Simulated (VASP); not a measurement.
# BP in VASP: notebook, part 2 of 2

VASP 6.6.1. Earlier steps stand in the parts before.

### Step 3. Single point, LDA

File INCAR:

```
PREC     = Accurate       # precision mode
ENCUT    = 420            # plane-wave cutoff, eV
EDIFF    = 1E-6           # SCF threshold, eV
ISMEAR   = 0              # smearing method
SIGMA    = 0.02           # smearing width, eV
LREAL    = False          # projectors in reciprocal space
LASPH    = True           # aspherical terms in the spheres
NELM     = 120            # most SCF steps
ALGO     = Normal         # electronic algorithm
ISIF     = 2              # what is computed and relaxed
LWAVE    = False          # write WAVECAR
LCHARG   = False          # write CHGCAR
LDIPOL   = True         
IDIPOL   = 3            
DIPOL    = 0.5 0.5 0.500
GGA      = CA             # functional
NBANDS   = 11             # bands
GGA_COMPAT= False        
NELMDL   = -8
```

File KPOINTS:

```
Automatic mesh
0
Gamma
  12 12 1
```

File POSCAR:

```
BP
1.0
    2.9410000000      0.0000000000      0.0000000000
   -1.4705000000      2.5469807125      0.0000000000
    0.0000000000      0.0000000000     28.0000000000
B P
1 1
Direct
    0.3333333333      0.6666666667      0.5178571429
    0.6666666667      0.3333333333      0.4821428571
```

Potentials or basis: VASP PAW LDA potentials, release 64 (B, P).

Started as:

```console
cat potpaw_LDA.64/B/POTCAR potpaw_LDA.64/P/POTCAR > POTCAR
mpirun -np 1 vasp_std > vasp.out
```

OUTCAR:

```text
PREC = Accurate
   ENCUT = 420
   EDIFF = 1E-6
   ISMEAR = 0
   LREAL = False
   LASPH = True
   NELM = 120
   ISIF = 2
   GGA = CA
   NELMDL = -8

 ion  position               nearest neighbor table
   1  0.333  0.667  0.518-   2 1.97   2 1.97   2 1.97
   2  0.667  0.333  0.482-   1 1.97   1 1.97   1 1.97

  LATTYP: Found a hexagonal cell.
 ALAT       =     2.9410000000
 C/A-ratio  =     9.5205712343

  Lattice vectors:

 A1 = (   2.9410000000,   0.0000000000,   0.0000000000)
 A2 = (  -1.4705000000,   2.5469807125,   0.0000000000)
 A3 = (   0.0000000000,   0.0000000000,  28.0000000000)

Analysis of symmetry for initial positions (statically):
=====================================================================
 Subroutine PRICEL returns:
 Original cell was already a primitive cell.

 Routine SETGRP: Setting up the symmetry group for a
 hexagonal supercell.

 Subroutine GETGRP returns: Found  6 space group operations
 (whereof  6 operations were pure point group operations)
 out of a pool of 24 trial point group operations.

The static configuration has the point symmetry C_3v.

Analysis of symmetry for dynamics (positions and initial velocities):
=====================================================================
 Subroutine PRICEL returns:
 Original cell was already a primitive cell.

 Routine SETGRP: Setting up the symmetry group for a
 hexagonal supercell.

 Subroutine GETGRP returns: Found  6 space group operations
 (whereof  6 operations were pure point group operations)
 out of a pool of 24 trial point group operations.

The dynamic configuration has the point symmetry C_3v.

 Subroutine INISYM returns: Found  6 space group operations
 (whereof  6 operations are pure point group operations),
 and found     1 'primitive' translations

----------------------------------------------------------------------------------------

                                     Primitive cell

  volume of cell :     209.7388

  direct lattice vectors                    reciprocal lattice vectors
     2.941000000  0.000000000  0.000000000     0.340020401  0.196310870  0.000000000
    -1.470500000  2.546980712  0.000000000     0.000000000  0.392621740  0.000000000
     0.000000000  0.000000000 28.000000000     0.000000000  0.000000000  0.035714286

  length of vectors
     2.941000000  2.941000000 28.000000000     0.392621740  0.392621740  0.035714286

  position of ions in fractional coordinates (direct lattice)
     0.333333333  0.666666667  0.517857143
     0.666666667  0.333333333  0.482142857

  ion indices of the primitive-cell ions
   primitive index   ion index
                 1           1
                 2           2

----------------------------------------------------------------------------------------

 KPOINTS: Automatic mesh

Automatic generation of k-mesh.
 Grid dimensions read from file:
 generate k-points for:   12   12    1

 Generating k-lattice:

  Cartesian coordinates                     Fractional coordinates (reciprocal lattice)
     0.028335033  0.016359239  0.000000000     0.083333333  0.000000000  0.000000000
     0.000000000  0.032718478  0.000000000     0.000000000  0.083333333  0.000000000
     0.000000000  0.000000000  0.035714286     0.000000000  0.000000000  1.000000000

  Length of vectors
     0.032718478  0.032718478  0.035714286

  Shift w.r.t. Gamma in fractional coordinates (k-lattice)
     0.000000000  0.000000000  0.000000000

 Subroutine IBZKPT returns following result:
 ===========================================

 Found     19 irreducible k-points:

 Following reciprocal coordinates:
            Coordinates               Weight
  0.000000  0.000000  0.000000      1.000000
  0.083333  0.000000  0.000000      6.000000
  0.166667  0.000000  0.000000      6.000000
  0.250000 -0.000000  0.000000      6.000000
  0.333333 -0.000000  0.000000      6.000000
  0.416667 -0.000000  0.000000      6.000000
[... 11 lines left out ...]
  0.333333  0.250000  0.000000     12.000000
  0.333333  0.333333  0.000000      2.000000
   k-points           NKPTS =     19   k-points in BZ     NKDIM =     19   number of bands    NBANDS=     11
   number of dos      NEDOS =    301   number of ions     NIONS =      2
   total plane-waves  NPLWV =  76800
   dimension x,y,z NGX =    20 NGY =   20 NGZ =  192
   dimension x,y,z NGXF=    40 NGYF=   40 NGZF=  384
   ions per type =               1   1
   NGX,Y,Z   is equivalent  to a cutoff of  11.31, 11.31, 11.40 a.u.
   NGXF,Y,Z  is equivalent  to a cutoff of  22.61, 22.61, 22.80 a.u.
 SYSTEM =  unknown system
   PREC   = accura    normal or accurate (medium, high low for compatibility)
   ISTART =      0    job   : 0-new  1-cont  2-samecut
   ICHARG =      2    charge: 1-file 2-atom 10-const
   ISPIN  =      1    spin polarized calculation?
   LNONCOLLINEAR =      F non collinear calculations
   LSORBIT =      F    spin-orbit coupling
   LASPH  =      T    aspherical Exc in radial PAW
   ENCUT  =  420.0 eV  30.87 Ry    5.56 a.u.   4.91  4.91 46.79*2*pi/ulx,y,z
   NELM   =    120;   NELMIN=  2; NELMDL= -8     # of ELM steps
   EDIFF  = 0.1E-05   stopping-criterion for ELM
   LREAL  =      F    real-space projection
[... 7 lines left out ...]
   TEBEG  =    0.0;   TEEND  =   0.0 temperature during run
   PSTRESS=    0.0 pullay stress
   NELECT =       8.0000    total number of electrons
   NUPDOWN=      -1.0000    fix difference up-down
   EMIN   =  10.00;   EMAX   =-10.00  energy-range for DOS
   EFERMI =   0.00;   METHOD = LEGACY
   ISMEAR =     0;   SIGMA  =   0.02  broadening in eV -4-tet -1-fermi 0-gaus
   EFERMI_NEDOS =   21; number of points for ismear=-14 and -15
   IALGO  =     38    algorithm
   IMIX   =      4    mixing-type and parameters
     AMIX     =   0.40;   BMIX     =  1.00
     AMIX_MAG =   1.60;   BMIX_MAG =  1.00
  volume/ion in A,a.u.               =     104.87       707.69
  Fermi-wavevector in a.u.,A,eV,Ry     =   0.551077  1.041384  4.131890  0.303685
  Thomas-Fermi vector in A             =   1.582923
   LORBIT       =      0    0 simple, 1 ext, 2 COOP (PROOUT), +10 PAW based schemes
   GGA     = CA    functional components
   LHFCALC =     F    Hartree Fock is set to
   AEXX    =    0.0000 exact exchange contribution
   IVDW    =     0    specifies the selected vdW correction
   LEPSILON=     F    determine dielectric tensor
   LRPA    =     F    only Hartree local field effects (RPA)
 non-spin polarized calculation
 Gauss-broadening in eV      SIGMA  =   0.02
  energy-cutoff  :      420.00
  volume of cell :      209.74
 maximum number of plane-waves:      4161
 NGX is ok and might be reduce to    20
   NGX =  9   NGY =  9   NGZ = 93

 dipolmoment           0.000000      0.000000      0.017173 electrons x Angstroem

 number of electron       8.0000000 magnetization

 dipolmoment           0.000000      0.000000     -0.006185 electrons x Angstroem

 Free energy of the ion-electron system (eV)
  ---------------------------------------------------
  ext. energy  EPLUGINS =         0.00000000
  ---------------------------------------------------
  free energy    TOTEN  =       -11.05636349 eV

  energy without entropy =      -11.05571064  energy(sigma->0) =      -11.05603706

 E-fermi :  -3.2883     XC(G=0):  -1.8571

 val. band max:       -3.3036145048   @ k =   0.4167   0.0833   0.0000
 cond. band min:      -3.2191044578   @ k =   0.0833   0.0833   0.0000
 fundamental gap:      0.0845100470
 Fermi energy:        -3.2883218782

 k-point     1 :       0.0000    0.0000    0.0000
  band No.  band energies     occupation
      1     -17.6339      2.00000
      2      -9.1839      2.00000
      3      -3.6110      2.00000
      4      -1.9696      0.00000
      5      -1.9696      0.00000
      6       0.8118      0.00000
      7       1.2389      0.00000
      8       1.5420      0.00000
      9       1.7464      0.00000
     10       2.4681      0.00000
     11       2.7525      0.00000
[... 239 lines left out ...]
 k-point    19 :       0.3333    0.3333    0.0000
  band No.  band energies     occupation
      1     -12.6194      2.00000
      2     -10.8267      2.00000
      3      -9.0053      2.00000
      4      -4.7294      2.00000
      5      -3.0994      0.00000
      6      -0.3806      0.00000
      7       3.3688      0.00000
      8       4.8798      0.00000
      9       6.5083      0.00000
     10       8.1968      0.00000
     11       8.3751      0.00000

------------------------ aborting loop because EDIFF is reached ----------------------------------------

 vacuum level on the upper side and lower side of the slab       (xc-potential included)        -0.082         0.065

  FORCE on cell =-STRESS in cart. coord.  units (eV):
  Direction    XX          YY          ZZ          XY          YZ          ZX
  --------------------------------------------------------------------------------------
  -------------------------------------------------------------------------------------
  Total        1.1114661      1.1114661     -3.6497117      0.0000000      0.0000000      0.0000000
  in kB        8.4903991      8.4903991    -27.8798496      0.0000000      0.0000000      0.0000000
  external PRESSURE =      -3.6330171 kB  Pullay stress =       0.0000000 kB

 VOLUME and BASIS-vectors are now :
 -----------------------------------------------------------------------------
  energy-cutoff  :      420.00
  volume of cell :      209.74
      direct lattice vectors                 reciprocal lattice vectors
     2.941000000  0.000000000  0.000000000     0.340020401  0.196310870  0.000000000
    -1.470500000  2.546980712  0.000000000     0.000000000  0.392621740  0.000000000
     0.000000000  0.000000000 28.000000000     0.000000000  0.000000000  0.035714286

 POSITION                                       TOTAL-FORCE (eV/Angst)
 -----------------------------------------------------------------------------------
     -0.00000      1.69799     14.50000        -0.000000      0.000000     -3.645432
      1.47050      0.84899     13.50000         0.000000      0.000000      3.645432
 -----------------------------------------------------------------------------------
    total drift:                                0.000000      0.000000      0.000134

  FREE ENERGIE OF THE ION-ELECTRON SYSTEM (eV)
  ---------------------------------------------------
  free  energy   TOTEN  =       -11.0563634914 eV

  energy  without entropy=      -11.0557106362  energy(sigma->0) =      -11.05603706

 vacuum level on the upper side and lower side of the slab         1.275         1.425
```

It took 98 s on 1 thread of Intel Xeon 8259CL, shared host; peak memory 0.22 GiB.

What came out:

| Quantity | Value |
| --- | --- |
| Free energy | -11.0564 eV |
| Largest force | 3.645 eV/Å |
| Band gap on the k mesh | zero (bands 4 and 5 overlap by 1.58 eV) |

Forces on the atoms (eV/Å):
```
B    0.000  0.000 -3.645
P    0.000  0.000  3.645
```

The gap in the log of VASP goes by the Fermi energy; the results here count the filled bands.